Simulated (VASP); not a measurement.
# Ir (P6_3/mmc) in VASP: further runs

The runs below take Ir through vibrations by perturbation theory, elastic constants, with PBE, LDA.

Everything below comes from runs of VASP 6.6.1. Logs are shortened: lines on timing, memory, paths and dates and some standing lists are left out, and cuts for length are marked.

### 1 The cell of the first run

The structure is hexagonal, space group P6_3/mmc (No. 194). Conventional cell: a = 2.751 Å, b = 2.751 Å, c = 4.462 Å, α = 90.00°, β = 90.00°, γ = 120.00°. Within 3.6 Å of Ir (site symmetry -6m2) lie 12 Ir at 2.74 to 2.75 Å.

### 2 Vibrations by perturbation theory, PBE

INCAR

```
SYSTEM = Ir
  PREC = Accurate
  ENCUT = 520
  EDIFF = 1E-8
  ISMEAR = -1
  SIGMA = 0.05
  LREAL = .False.
  LASPH = .True.
  NELM = 80
  ALGO = Normal
  ISIF = 2
  LWAVE = .False.
  LCHARG = .False.
  GGA = PE
  NBANDS = 16
  IBRION = 8
  NSW = 1
```

KPOINTS

```
regular mesh
0
Gamma
  8 8 5
  0 0 0
```

POSCAR

```
Ir
1.0
    2.7513778946      0.0000000000      0.0000000000
   -1.3756889473      2.3827631521      0.0000000000
    0.0000000000      0.0000000000      4.4622900000
Ir
2
Direct
    0.3333333333      0.6666666667      0.2500000000
    0.6666666667      0.3333333333      0.7500000000
```

Potentials or basis: VASP PAW PBE potentials, release 64 (Ir).

Launch:

```
$ cat potpaw_PBE.64/Ir/POTCAR > POTCAR
$ mpirun -np 1 vasp_std > vasp.out
```

OUTCAR:

```text
SYSTEM = Ir
   PREC = Accurate
   ENCUT = 520
   EDIFF = 1E-8
   ISMEAR = -1
   LREAL = .False.
   LASPH = .True.
   NELM = 80
   ISIF = 2
   GGA = PE
   IBRION = 8
   NSW = 1

 ion  position               nearest neighbor table
   1  0.333  0.667  0.250-   2 2.74   2 2.74   2 2.74   2 2.74   2 2.74   2 2.74
   2  0.667  0.333  0.750-   1 2.74   1 2.74   1 2.74   1 2.74   1 2.74   1 2.74

  LATTYP: Found a hexagonal cell.
 ALAT       =     2.7513778946
 C/A-ratio  =     1.6218382828

  Lattice vectors:

 A1 = (   2.7513778946,   0.0000000000,   0.0000000000)
 A2 = (  -1.3756889473,   2.3827631521,   0.0000000000)
 A3 = (   0.0000000000,   0.0000000000,   4.4622900000)

Analysis of symmetry for initial positions (statically):
=====================================================================
 Subroutine PRICEL returns:
 Original cell was already a primitive cell.

 Routine SETGRP: Setting up the symmetry group for a
 hexagonal supercell.

 Subroutine GETGRP returns: Found 24 space group operations
 (whereof 12 operations were pure point group operations)
 out of a pool of 24 trial point group operations.

The static configuration has the point symmetry D_3d.
 The point group associated with its full space group is D_6h.

Analysis of symmetry for dynamics (positions and initial velocities):
=====================================================================
 Subroutine PRICEL returns:
 Original cell was already a primitive cell.

 Routine SETGRP: Setting up the symmetry group for a
 hexagonal supercell.

 Subroutine GETGRP returns: Found 24 space group operations
 (whereof 12 operations were pure point group operations)
 out of a pool of 24 trial point group operations.

The dynamic configuration has the point symmetry D_3d.
 The point group associated with its full space group is D_6h.

 Subroutine INISYM returns: Found 24 space group operations
[... 623 lines left out ...]
  energy-cutoff  :      520.00
  volume of cell :       29.25
      direct lattice vectors                 reciprocal lattice vectors
     2.751377895  0.000000000  0.000000000     0.363454254  0.209840411  0.000000000
    -1.375688947  2.382763152  0.000000000     0.000000000  0.419680823  0.000000000
     0.000000000  0.000000000  4.462290000     0.000000000  0.000000000  0.224100182

 POSITION                                       TOTAL-FORCE (eV/Angst)
 -----------------------------------------------------------------------------------
     -0.00000      1.58851      1.11557         0.000000      0.000000      0.000000
      1.37569      0.79425      3.34672        -0.000000     -0.000000      0.000000
 -----------------------------------------------------------------------------------
    total drift:                                0.000000     -0.000000     -0.000000

  FREE ENERGIE OF THE ION-ELECTRON SYSTEM (eV)
  ---------------------------------------------------
  free  energy   TOTEN  =       -17.4817418297 eV

  energy  without entropy=      -17.4572252712  energy(sigma->0) =      -17.46948355

[... ionic steps 2 to 3 ...]

--------------------------------------- Ionic step        4  -------------------------------------------

------------------------ aborting loop because EDIFF is reached ----------------------------------------

[... ionic steps 5 to 5 ...]

--------------------------------------- Ionic step        6  -------------------------------------------

 Free energy of the ion-electron system (eV)
  ---------------------------------------------------
  ---------------------------------------------------
  free energy    TOTEN  =        -0.21348024 eV

  energy without entropy =       -0.21348024

------------------------ aborting loop because EDIFF is reached ----------------------------------------

 INTERNAL STRAIN TENSOR  FOR ION    1  DIRECTION 3   (eV/Angst):
 -----------------------------------------------------------------------------
    -0.00032  0.00000  0.00000
     0.00000 -0.00032  0.00000
     0.00000 -0.00000  0.01054

 INTERNAL STRAIN TENSOR FOR ION    2 for displacements in x,y,z  (eV/Angst):
          X           Y           Z          XY          YZ          ZX
  --------------------------------------------------------------------------------
  x    -0.00000     0.00000     0.00000     0.50408     0.00000     0.00000
  y     0.50408    -0.50408    -0.00000     0.00000     0.00000     0.00000
  z    -0.00000    -0.00000     0.00000     0.00000     0.00000     0.00000

 SECOND DERIVATIVES (NOT SYMMETRIZED)
 ------------------------------------
               1X          1Y          1Z          2X          2Y          2Z
  1X    -4.684217    0.000000    0.000000    4.684217    0.000000    0.000000
  1Y     0.000000   -4.684217    0.000000    0.000000    4.684217    0.000000
  1Z     0.000000    0.000000  -13.042226    0.000000    0.000000   13.042226
  2X     4.684217    0.000000    0.000000   -4.684217    0.000000    0.000000
  2Y     0.000000    4.684217    0.000000    0.000000   -4.684217    0.000000
  2Z     0.000000    0.000000   13.042226    0.000000    0.000000  -13.042226

 Eigenvectors and eigenvalues of the dynamical matrix
 ----------------------------------------------------

   1 f  =    5.758937 THz    36.184466 2PiTHz  192.097448 cm-1    23.817037 meV
             X         Y         Z           dx          dy          dz
     -0.000000  1.588509  1.115573     0.000000    0.000000   -0.707107
      1.375689  0.794254  3.346718     0.000000    0.000000    0.707107
[... 16 lines left out ...]
   5 f  =    0.000000 THz     0.000000 2PiTHz    0.000000 cm-1     0.000000 meV
             X         Y         Z           dx          dy          dz
     -0.000000  1.588509  1.115573     0.000000    0.000000    0.707107
      1.375689  0.794254  3.346718     0.000000    0.000000    0.707107

   6 f/i=    0.000000 THz     0.000000 2PiTHz    0.000001 cm-1     0.000000 meV
             X         Y         Z           dx          dy          dz
     -0.000000  1.588509  1.115573    -0.510198    0.489590    0.000000
      1.375689  0.794254  3.346718    -0.510198    0.489590    0.000000

--------------------------------------------------------------------------------------------------------

 ELASTIC MODULI CONTR FROM IONIC RELAXATION (kBar)
 Direction    XX          YY          ZZ          XY          YZ          ZX
 --------------------------------------------------------------------------------
 XX          -2.9709      2.9709      0.0000      0.0000      0.0000      0.0000
 YY           2.9709     -2.9709     -0.0000     -0.0000     -0.0000      0.0000
 ZZ           0.0000     -0.0000     -0.0000      0.0000     -0.0000      0.0000
 XY           0.0000     -0.0000      0.0000     -2.9709      0.0000      0.0000
 YZ           0.0000     -0.0000     -0.0000      0.0000     -0.0000      0.0000
 ZX           0.0000      0.0000      0.0000      0.0000      0.0000      0.0000
 --------------------------------------------------------------------------------
```

OSZICAR:

```text
N       E                     dE             d eps       ncg     rms          rms(c)
DAV:   1     0.142073670732E+03    0.14207E+03   -0.85124E+03   960   0.113E+03
DAV:   2    -0.148932282745E+02   -0.15697E+03   -0.14099E+03   960   0.305E+02
DAV:   3    -0.185464781936E+02   -0.36532E+01   -0.36077E+01  1328   0.551E+01
DAV:   4    -0.185865400083E+02   -0.40062E-01   -0.40039E-01  1112   0.493E+00
[... 45 lines left out ...]
RMM:  10    -0.213480285422E+00   -0.21751E-06   -0.10546E-07  2202   0.357E-04    0.342E-05
RMM:  11    -0.213480258377E+00    0.27045E-07   -0.12112E-08  2262   0.694E-05    0.115E-05
RMM:  12    -0.213480246432E+00    0.11945E-07    0.10713E-09  2191   0.302E-05    0.334E-06
RMM:  13    -0.213480241658E+00    0.47737E-08    0.54342E-09  2254   0.148E-05    0.976E-07
 Linear response finished
```

stdout:

```text
POSCAR found type information on POSCAR Ir
 POSCAR found :  1 types and       2 ions
 scaLAPACK will be used
 LDA part: xc-table for (Slater+PW92), standard interpolation
 POSCAR, INCAR and KPOINTS ok, starting setup
 FFT: planning ... GRIDC
 FFT: planning ... GRID_SOFT
 FFT: planning ... GRID
 WAVECAR not read
 entering main loop
 Linear response reoptimize wavefunctions to high precision
 Linear response DOF=           2
 Linear response progress:
 first order change of Fermi-energy  -0.19328E-04
 force on displaced ion       1 direction 1 :  -4.684   0.003   0.000
 Linear response progress:
 first order change of Fermi-energy   0.22476E-03
 force on displaced ion       1 direction 3 :   0.000  -0.000 -13.042
 Linear response finished
```

Run time: 63 s. Hardware: 1 thread of AMD EPYC 9R45 (Zen 5), shared host; peak memory 0.19 GiB.

What came out:

```yaml
Highest_phonon_frequency_at_Γ: 192 cm⁻¹
```

Phonon frequencies in cm⁻¹ (negative: imaginary):
| q point | frequencies |
| --- | --- |
| (0.000, 0.000, 0.000) | 0 0 0 115 115 192 |

Caveat: spin-orbit coupling is left out, which moves the levels of the heavy elements.

### 3 Elastic constants, LDA

INCAR

```
SYSTEM = Ir
PREC = Accurate ; ENCUT = 600
EDIFF = 1E-8 ; ISMEAR = -1
SIGMA = 0.05 ; LREAL = .FALSE.
LASPH = .TRUE. ; NELM = 80
ALGO = Normal ; ISIF = 3
LWAVE = .FALSE. ; LCHARG = .FALSE.
GGA = CA ; IBRION = 6
NFREE = 2 ; POTIM = 0.015
NSW = 1
```

KPOINTS

```
regular mesh
0
G
  8 8 5
  0 0 0
```

POSCAR is that of step 2.

Potentials or basis: VASP PAW LDA potentials, release 64 (Ir).

Launch:

```
$ cat potpaw_LDA.64/Ir/POTCAR > POTCAR
$ mpirun -np 1 vasp_std > vasp.out
```

OUTCAR:

```text
SYSTEM = Ir
   PREC = Accurate
   ENCUT = 600
   EDIFF = 1E-8
   ISMEAR = -1
   LREAL = .FALSE.
   LASPH = .TRUE.
   NELM = 80
   ISIF = 3
   GGA = CA
   IBRION = 6
   NFREE = 2
   POTIM = 0.015
   NSW = 1

 ion  position               nearest neighbor table
   1  0.333  0.667  0.250-   2 2.74   2 2.74   2 2.74   2 2.74   2 2.74   2 2.74
   2  0.667  0.333  0.750-   1 2.74   1 2.74   1 2.74   1 2.74   1 2.74   1 2.74

  LATTYP: Found a hexagonal cell.
 ALAT       =     2.7513778946
 C/A-ratio  =     1.6218382828

  Lattice vectors:

 A1 = (   2.7513778946,   0.0000000000,   0.0000000000)
 A2 = (  -1.3756889473,   2.3827631521,   0.0000000000)
 A3 = (   0.0000000000,   0.0000000000,   4.4622900000)

Analysis of symmetry for initial positions (statically):
=====================================================================
 Subroutine PRICEL returns:
 Original cell was already a primitive cell.

 Routine SETGRP: Setting up the symmetry group for a
 hexagonal supercell.

 Subroutine GETGRP returns: Found 24 space group operations
 (whereof 12 operations were pure point group operations)
 out of a pool of 24 trial point group operations.

The static configuration has the point symmetry D_3d.
 The point group associated with its full space group is D_6h.

Analysis of symmetry for dynamics (positions and initial velocities):
[... 1166 lines left out ...]
  ---------------------------------------------------
  free  energy   TOTEN  =       -20.3595167522 eV

  energy  without entropy=      -20.3351308124  energy(sigma->0) =      -20.34732378

 INTERNAL STRAIN TENSORS FROM STRAINED CELLS
 ============================================

 INTERNAL STRAIN TENSOR FOR ION    1 for displacements in x,y,z  (eV/Angst):
          X           Y           Z          XY          YZ          ZX
  --------------------------------------------------------------------------------
  x    -0.00000    -0.00000     0.00000    -0.53202     0.00000     0.00000
  y    -0.49980     0.54008    -0.00000     0.00006    -0.00004    -0.00001
  z    -0.00000     0.00000     0.00000    -0.00000     0.03989     0.00000

 INTERNAL STRAIN TENSORS FROM DISPLACED ATOMS
 ============================================

 INTERNAL STRAIN TENSOR FOR ION    1 for displacements in x,y,z  (eV/Angst):
          X           Y           Z          XY          YZ          ZX
  --------------------------------------------------------------------------------
  x     0.00000     0.00000     0.00000    -0.52861     0.00000     0.00000
  y    -0.52861     0.52861     0.00000    -0.00000     0.00000     0.00000
  z     0.00000    -0.00000    -0.00000     0.00000     0.00000     0.00000

 INTERNAL STRAIN TENSOR FOR ION    2 for displacements in x,y,z  (eV/Angst):
          X           Y           Z          XY          YZ          ZX
  --------------------------------------------------------------------------------
  x     0.00000     0.00000     0.00000     0.52861     0.00000     0.00000
  y     0.52861    -0.52861     0.00000     0.00000     0.00000     0.00000
  z    -0.00000     0.00000     0.00000     0.00000     0.00000     0.00000

 Eigenvectors and eigenvalues of the dynamical matrix
 ----------------------------------------------------

   1 f  =    5.438935 THz    34.173835 2PiTHz  181.423337 cm-1    22.493617 meV
             X         Y         Z           dx          dy          dz
     -0.000000  1.588509  1.115573    -0.000000    0.000000    0.707107
      1.375689  0.794254  3.346718     0.000000   -0.000000   -0.707107
[... 16 lines left out ...]
   5 f  =    0.000000 THz     0.000000 2PiTHz    0.000001 cm-1     0.000000 meV
             X         Y         Z           dx          dy          dz
     -0.000000  1.588509  1.115573     0.221151    0.652717   -0.158282
      1.375689  0.794254  3.346718     0.221151    0.652717   -0.158282

   6 f/i=    0.000000 THz     0.000000 2PiTHz    0.000001 cm-1     0.000000 meV
             X         Y         Z           dx          dy          dz
     -0.000000  1.588509  1.115573    -0.001748   -0.166081   -0.687324
      1.375689  0.794254  3.346718    -0.001748   -0.166081   -0.687324

--------------------------------------------------------------------------------------------------------

 ELASTIC MODULI CONTR FROM IONIC RELAXATION (kBar)
 Direction    XX          YY          ZZ          XY          YZ          ZX
 --------------------------------------------------------------------------------
 XX          -3.3092      3.3092      0.0000     -0.0000      0.0000      0.0000
 YY           3.3092     -3.3092     -0.0000      0.0000      0.0000      0.0000
 ZZ           0.0000     -0.0000     -0.0000     -0.0000      0.0000      0.0000
 XY          -0.0000      0.0000     -0.0000     -3.3092      0.0000      0.0000
 YZ           0.0000      0.0000      0.0000      0.0000      0.0000      0.0000
 ZX           0.0000      0.0000      0.0000      0.0000      0.0000      0.0000
 --------------------------------------------------------------------------------

 TOTAL ELASTIC MODULI (kBar)
 Direction    XX          YY          ZZ          XY          YZ          ZX
 --------------------------------------------------------------------------------
 XX        5405.8632   2193.9555   2369.6347     -0.0000     -0.0000      0.0000
 YY        2193.9555   5405.8632   2369.6347      0.0000      0.0000      0.0000
 ZZ        2369.6347   2369.6347   5350.4368      0.0000      0.0000      0.0000
 XY          -0.0000     -0.0000      0.0000   1605.9538     -0.0000      0.0000
 YZ           0.0000      0.0000      0.0000      0.0000    903.5012      0.0000
 ZX           0.0000      0.0000      0.0000      0.0000      0.0000    903.5012
 --------------------------------------------------------------------------------
```

OSZICAR:

```text
N       E                     dE             d eps       ncg     rms          rms(c)
DAV:   1     0.168274447916E+03    0.16827E+03   -0.93616E+03   780   0.155E+03
DAV:   2    -0.135642257407E+02   -0.18184E+03   -0.16920E+03   790   0.394E+02
DAV:   3    -0.214266469919E+02   -0.78624E+01   -0.72753E+01   960   0.892E+01
[... 191 lines left out ...]
DAV:   5    -0.203595181355E+02    0.92576E-05   -0.46397E-05  1165   0.613E-02    0.720E-03
DAV:   6    -0.203595167793E+02    0.13563E-05   -0.74849E-06  1467   0.255E-02    0.155E-03
DAV:   7    -0.203595167643E+02    0.14961E-07   -0.18858E-07  1205   0.392E-03    0.621E-04
DAV:   8    -0.203595167516E+02    0.12684E-07   -0.48293E-08  1190   0.164E-03    0.130E-04
DAV:   9    -0.203595167522E+02   -0.60572E-09   -0.55155E-09   570   0.616E-04
  17 F= -.20359517E+02 E0= -.20347324E+02  d E =-.243859E-01
```

Run time: 2.9 min. Hardware: 1 thread of AMD EPYC 9R45 (Zen 5), shared host; peak memory 0.19 GiB.

What came out:

- Voigt bulk modulus: 319 GPa
- Highest phonon frequency at Γ: 181 cm⁻¹

Phonon frequencies in cm⁻¹ (negative: imaginary):
| q point | frequencies |
| --- | --- |
| (0.000, 0.000, 0.000) | 0 0 0 114 114 181 |

Elastic tensor in Voigt notation (GPa, in the Cartesian axes of the cell as first typed):
```
526 205 222   0   0   0
205 526 222   0   0   0
222 222 519   0   0   0
  0   0   0  90   0   0
  0   0   0   0  90   0
  0   0   0   0   0 161
```

Clamped-ion elastic tensor (GPa):
```
527 205 222   0   0   0
205 527 222   0   0   0
222 222 519   0   0   0
  0   0   0  90   0   0
  0   0   0   0  90   0
  0   0   0   0   0 161
```

On the elastic constants: the pressures along x, y and z are −14.3, −14.3 and −16.0 GPa, from the first "in kB" line of OUTCAR. By the convention of its IBRION = 6 tables, VASP leaves the pressure out of the nine constants of the upper-left block (C11, C12, …, C33). The slopes of stress against strain, which give the moduli and decide stability, include it. So each of those nine had the mean of the pressures along its two axes added, and the others, such as C44, are unchanged. For a stress that isn't hydrostatic this is approximate, and the constants may still be off by about 1.6 GPa. That makes C11 526 GPa in place of 541, and the Voigt bulk modulus 319 GPa in place of 334. The table in the OUTCAR excerpt is as VASP printed it.

Caveat: the cell is under stress, which shifts elastic constants; spin-orbit coupling is left out, which moves the levels of the heavy elements.
